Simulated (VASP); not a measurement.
# SiBr5 (P4/mmm) in VASP: single point with PBE

Aim: the single point of SiBr5 with PBE.

All numbers are computed with VASP 6.6.1; they aren't measurements. Logs are shortened: lines on timing, memory, paths and dates and some standing lists are left out, and cuts for length are marked.

## (1) The cell of the first run

Symmetry: P4/mmm, No. 123, tetragonal system. The conventional cell has a = 5.117 Å, b = 5.117 Å, c = 7.297 Å, α = 90.00°, β = 90.00°, γ = 90.00°. Within 3.8 Å of Si (site symmetry 4/mmm) lie 8 Br at 2.91 Å. Br (site symmetry 2mm) has 7 Br at 2.78 to 3.62 Å and 2 Si at 2.91 Å within 3.7 Å. Br (site symmetry 4/mmm) has 8 Br at 3.41 Å within 4.5 Å.

The cell was generated, and may not be a known phase.

## (2) Single point, PBE

Contents of INCAR:

```
SYSTEM = SiBr5
  PREC = Accurate
  ENCUT = 500
  EDIFF = 1E-6
  ISMEAR = 0
  SIGMA = 0.2
  LREAL = .False.
  LASPH = .True.
  NELM = 120
  ALGO = Normal
  ISIF = 2
  LWAVE = .False.
  LCHARG = .False.
  GGA = PE
  NBANDS = 28
  GGA_COMPAT = .False.
```

Contents of KPOINTS:

```
regular mesh
0
Gamma
  3 3 3
  0 0 0
```

Contents of POSCAR:

```
SiBr5
1.0
    5.1170428551      0.0000000000      0.0000000000
    0.0000000000      5.1170428551      0.0000000000
    0.0000000000      0.0000000000      7.2968422498
Si Br
1 5
Direct
    0.0000000000      0.0000000000      0.5000000000
    0.0000000000      0.5000000000      0.3096212606
    0.5000000000      0.0000000000      0.3096212606
    0.0000000000      0.5000000000      0.6903787394
    0.5000000000      0.0000000000      0.6903787394
    0.5000000000      0.5000000000      0.0000000000
```

Potentials or basis: VASP PAW PBE potentials, release 64 (Si, Br).

Started as:

```bash
$ cat potpaw_PBE.64/Si/POTCAR potpaw_PBE.64/Br/POTCAR > POTCAR
$ mpirun -np 1 vasp_std > vasp.out
```

OUTCAR:

```text
SYSTEM = SiBr5
   PREC = Accurate
   ENCUT = 500
   EDIFF = 1E-6
   ISMEAR = 0
   LREAL = .False.
   LASPH = .True.
   NELM = 120
   ISIF = 2
   GGA = PE

 ion  position               nearest neighbor table
   1  0.000  0.000  0.500-   2 2.91   3 2.91   4 2.91   5 2.91   2 2.91   4 2.91   3 2.91   5 2.91

   2  0.000  0.500  0.310-   4 2.78   1 2.91   1 2.91
   3  0.500  0.000  0.310-   5 2.78   1 2.91   1 2.91
   4  0.000  0.500  0.690-   2 2.78   1 2.91   1 2.91
   5  0.500  0.000  0.690-   3 2.78   1 2.91   1 2.91
   6  0.500  0.500  0.000-

  LATTYP: Found a simple tetragonal cell.
 ALAT       =     5.1170428551
 C/A-ratio  =     1.4259881061

  Lattice vectors:

 A1 = (   5.1170428551,   0.0000000000,   0.0000000000)
 A2 = (   0.0000000000,   5.1170428551,   0.0000000000)
 A3 = (   0.0000000000,   0.0000000000,   7.2968422498)

Analysis of symmetry for initial positions (statically):
=====================================================================
 Subroutine PRICEL returns:
 Original cell was already a primitive cell.

 Routine SETGRP: Setting up the symmetry group for a
 simple tetragonal supercell.

 Subroutine GETGRP returns: Found 16 space group operations
 (whereof 16 operations were pure point group operations)
 out of a pool of 16 trial point group operations.

The static configuration has the point symmetry D_4h.

Analysis of symmetry for dynamics (positions and initial velocities):
=====================================================================
 Subroutine PRICEL returns:
 Original cell was already a primitive cell.

 Routine SETGRP: Setting up the symmetry group for a
 simple tetragonal supercell.

 Subroutine GETGRP returns: Found 16 space group operations
 (whereof 16 operations were pure point group operations)
 out of a pool of 16 trial point group operations.

The dynamic configuration has the point symmetry D_4h.

 Subroutine INISYM returns: Found 16 space group operations
 (whereof 16 operations are pure point group operations),
 and found     1 'primitive' translations

----------------------------------------------------------------------------------------

                                     Primitive cell

  volume of cell :     191.0614

  direct lattice vectors                    reciprocal lattice vectors
     5.117042855  0.000000000  0.000000000     0.195425371  0.000000000  0.000000000
     0.000000000  5.117042855  0.000000000     0.000000000  0.195425371  0.000000000
     0.000000000  0.000000000  7.296842250     0.000000000  0.000000000  0.137045583

  length of vectors
     5.117042855  5.117042855  7.296842250     0.195425371  0.195425371  0.137045583

  position of ions in fractional coordinates (direct lattice)
     0.000000000  0.000000000  0.500000000
     0.000000000  0.500000000  0.309621261
     0.500000000  0.000000000  0.309621261
     0.000000000  0.500000000  0.690378739
     0.500000000  0.000000000  0.690378739
     0.500000000  0.500000000  0.000000000

  ion indices of the primitive-cell ions
   primitive index   ion index
                 1           1
                 2           2
                 3           3
                 4           4
                 5           5
                 6           6

----------------------------------------------------------------------------------------

 KPOINTS: regular mesh

Automatic generation of k-mesh.
 Grid dimensions read from file:
 generate k-points for:    3    3    3

 Generating k-lattice:

  Cartesian coordinates                     Fractional coordinates (reciprocal lattice)
     0.065141790  0.000000000  0.000000000     0.333333333  0.000000000  0.000000000
     0.000000000  0.065141790  0.000000000     0.000000000  0.333333333  0.000000000
     0.000000000  0.000000000  0.045681861     0.000000000  0.000000000  0.333333333

  Length of vectors
     0.065141790  0.065141790  0.045681861

  Shift w.r.t. Gamma in fractional coordinates (k-lattice)
     0.000000000  0.000000000  0.000000000

 Subroutine IBZKPT returns following result:
 ===========================================

 Found      6 irreducible k-points:

 Following reciprocal coordinates:
            Coordinates               Weight
  0.000000  0.000000  0.000000      1.000000
  0.333333  0.000000  0.000000      4.000000
  0.333333  0.333333  0.000000      4.000000
  0.000000  0.000000  0.333333      2.000000
  0.333333  0.000000  0.333333      8.000000
  0.333333  0.333333  0.333333      8.000000
   k-points           NKPTS =      6   k-points in BZ     NKDIM =      6   number of bands    NBANDS=     28
   number of dos      NEDOS =    301   number of ions     NIONS =      6
   total plane-waves  NPLWV =  86400
   dimension x,y,z NGX =    40 NGY =   40 NGZ =   54
   dimension x,y,z NGXF=    80 NGYF=   80 NGZF=  108
   ions per type =               1   5
   NGX,Y,Z   is equivalent  to a cutoff of  13.00, 13.00, 12.30 a.u.
   NGXF,Y,Z  is equivalent  to a cutoff of  25.99, 25.99, 24.61 a.u.
 SYSTEM =  SiBr5
   PREC   = accura    normal or accurate (medium, high low for compatibility)
   ISTART =      0    job   : 0-new  1-cont  2-samecut
   ICHARG =      2    charge: 1-file 2-atom 10-const
   ISPIN  =      1    spin polarized calculation?
   LNONCOLLINEAR =      F non collinear calculations
   LSORBIT =      F    spin-orbit coupling
   LASPH  =      T    aspherical Exc in radial PAW
   ENCUT  =  500.0 eV  36.75 Ry    6.06 a.u.   9.33  9.33 13.30*2*pi/ulx,y,z
   NELM   =    120;   NELMIN=  2; NELMDL= -5     # of ELM steps
   EDIFF  = 0.1E-05   stopping-criterion for ELM
   LREAL  =      F    real-space projection
   EDIFFG = 0.1E-04   stopping-criterion for IOM
   NSW    =      0    number of steps for IOM
   IBRION =     -1    ionic relax: 0-MD 1-quasi-New 2-CG
   NFREE  =      0    steps in history (QN), initial steepest desc. (CG)
   ISIF   =      2    stress and relaxation
   ISYM   =      2    0-nonsym 1-usesym 2-fastsym
   POTIM  = 0.5000    time-step for ionic-motion
   TEBEG  =    0.0;   TEEND  =   0.0 temperature during run
   PSTRESS=    0.0 pullay stress
   NELECT =      39.0000    total number of electrons
   NUPDOWN=      -1.0000    fix difference up-down
   EMIN   =  10.00;   EMAX   =-10.00  energy-range for DOS
   EFERMI =   0.00;   METHOD = LEGACY
   ISMEAR =     0;   SIGMA  =   0.20  broadening in eV -4-tet -1-fermi 0-gaus
   EFERMI_NEDOS =   21; number of points for ismear=-14 and -15
   IALGO  =     38    algorithm
   IMIX   =      4    mixing-type and parameters
     AMIX     =   0.40;   BMIX     =  1.00
     AMIX_MAG =   1.60;   BMIX_MAG =  1.00
  volume/ion in A,a.u.               =      31.84       214.89
  Fermi-wavevector in a.u.,A,eV,Ry     =   0.963915  1.821535 12.641607  0.929132
  Thomas-Fermi vector in A             =   2.093501
   LORBIT       =      0    0 simple, 1 ext, 2 COOP (PROOUT), +10 PAW based schemes
   GGA     = PE    functional components
   LHFCALC =     F    Hartree Fock is set to
   AEXX    =    0.0000 exact exchange contribution
   IVDW    =     0    specifies the selected vdW correction
   LEPSILON=     F    determine dielectric tensor
   LRPA    =     F    only Hartree local field effects (RPA)
 non-spin polarized calculation
 Gauss-broadening in eV      SIGMA  =   0.20
  energy-cutoff  :      500.00
  volume of cell :      191.06
 maximum number of plane-waves:      4879
 NGX is ok and might be reduce to    40

 number of electron      39.0000007 magnetization

 Free energy of the ion-electron system (eV)
  ---------------------------------------------------
  ext. energy  EPLUGINS =         0.00000000
  ---------------------------------------------------
  free energy    TOTEN  =       -12.06295768 eV

  energy without entropy =      -11.96784926  energy(sigma->0) =      -12.01540347

 E-fermi :   0.5956     XC(G=0):  -8.0117

 val. band max:        0.5761852084   @ k =   0.3333   0.0000   0.0000
 cond. band min:       0.7299918954   @ k =   0.0000   0.0000   0.0000
 fundamental gap:      0.1538066870
 Fermi energy:         0.5955679268

 k-point     1 :       0.0000    0.0000    0.0000
  band No.  band energies     occupation
      1     -14.6643      2.00000
      2     -13.8953      2.00000
      3     -13.4551      2.00000
      4     -12.8847      2.00000
      5     -12.8289      2.00000
      6      -5.5194      2.00000
[... 20 lines left out ...]
     27       7.0551      0.00000
     28       8.8564      0.00000

 k-point     2 :       0.3333    0.0000    0.0000
  band No.  band energies     occupation
      1     -14.4668      2.00000
      2     -14.0759      2.00000
      3     -13.3127      2.00000
      4     -13.0267      2.00000
      5     -12.8389      2.00000
      6      -6.1351      2.00000
[... 20 lines left out ...]
     27       8.1287      0.00000
     28       8.2198      0.00000

 k-point     3 :       0.3333    0.3333    0.0000
  band No.  band energies     occupation
      1     -14.3379      2.00000
      2     -14.1360      2.00000
      3     -13.2306      2.00000
      4     -13.0867      2.00000
      5     -12.8684      2.00000
      6      -6.8150      2.00000
[... 20 lines left out ...]
     27       8.6972      0.00000
     28       9.1467      0.00000

 k-point     4 :       0.0000    0.0000    0.3333
  band No.  band energies     occupation
      1     -14.6180      2.00000
      2     -13.8872      2.00000
      3     -13.6243      2.00000
      4     -12.8976      2.00000
      5     -12.6943      2.00000
      6      -5.5441      2.00000
[... 20 lines left out ...]
     27       7.6362      0.00000
     28       8.9902      0.00000

 k-point     5 :       0.3333    0.0000    0.3333
  band No.  band energies     occupation
      1     -14.4317      2.00000
      2     -14.0614      2.00000
      3     -13.4530      2.00000
      4     -13.0632      2.00000
      5     -12.7131      2.00000
      6      -6.1322      2.00000
[... 20 lines left out ...]
     27       8.2247      0.00000
     28       8.5326      0.00000

 k-point     6 :       0.3333    0.3333    0.3333
  band No.  band energies     occupation
      1     -14.3142      2.00000
      2     -14.1258      2.00000
      3     -13.3225      2.00000
      4     -13.1035      2.00000
      5     -12.8027      2.00000
      6      -6.8114      2.00000
[... 20 lines left out ...]
     27       8.4428      0.00000
     28       8.9817      0.00000

------------------------ aborting loop because EDIFF is reached ----------------------------------------

  FORCE on cell =-STRESS in cart. coord.  units (eV):
  Direction    XX          YY          ZZ          XY          YZ          ZX
  --------------------------------------------------------------------------------------
  -------------------------------------------------------------------------------------
  Total       -0.0359571     -0.0359571      0.0955830      0.0000000     -0.0000000      0.0000000
  in kB       -0.3015240     -0.3015240      0.8015267      0.0000000     -0.0000000      0.0000000
  external PRESSURE =       0.0661596 kB  Pullay stress =       0.0000000 kB

 VOLUME and BASIS-vectors are now :
 -----------------------------------------------------------------------------
  energy-cutoff  :      500.00
  volume of cell :      191.06
      direct lattice vectors                 reciprocal lattice vectors
     5.117042855  0.000000000  0.000000000     0.195425371  0.000000000  0.000000000
     0.000000000  5.117042855  0.000000000     0.000000000  0.195425371  0.000000000
     0.000000000  0.000000000  7.296842250     0.000000000  0.000000000  0.137045583

 POSITION                                       TOTAL-FORCE (eV/Angst)
 -----------------------------------------------------------------------------------
      0.00000      0.00000      3.64842        -0.000000      0.000000     -0.000000
      0.00000      2.55852      2.25926        -0.000000      0.000000      0.025516
      2.55852      0.00000      2.25926        -0.000000     -0.000000      0.025516
      0.00000      2.55852      5.03758         0.000000      0.000000     -0.025516
      2.55852      0.00000      5.03758        -0.000000     -0.000000     -0.025516
      2.55852      2.55852      0.00000        -0.000000      0.000000     -0.000000
 -----------------------------------------------------------------------------------
    total drift:                                0.000000     -0.000000     -0.000000

  FREE ENERGIE OF THE ION-ELECTRON SYSTEM (eV)
  ---------------------------------------------------
  free  energy   TOTEN  =       -12.0629576802 eV

  energy  without entropy=      -11.9678492630  energy(sigma->0) =      -12.01540347
```

Run time: 28 s. Hardware: 1 thread of Intel Xeon 8481C, shared host; peak memory 0.27 GiB.

What came out:

| Item | Value |
| --- | --- |
| Free energy | -12.0630 eV |
| Pressure | 0.0 GPa |
| Largest force | 0.026 eV/Å |
| Band gap on the k mesh | zero (an odd number of electrons rules out a gap without spin polarisation) |

Forces in eV/Å, atoms in the order of the input:
```
Si   0.000  0.000  0.000
Br   0.000  0.000  0.026
Br   0.000  0.000  0.026
Br   0.000  0.000 -0.026
Br   0.000  0.000 -0.026
Br   0.000  0.000  0.000
```

Caveat: the k points lie up to 0.41 Å⁻¹ apart, too coarse for converged energies and pressures of a metal; an odd number of electrons without spin polarisation forces a metal; a magnetic or distorted state may lie lower.

The gap in the log of VASP goes by the Fermi energy; the results here count the filled bands.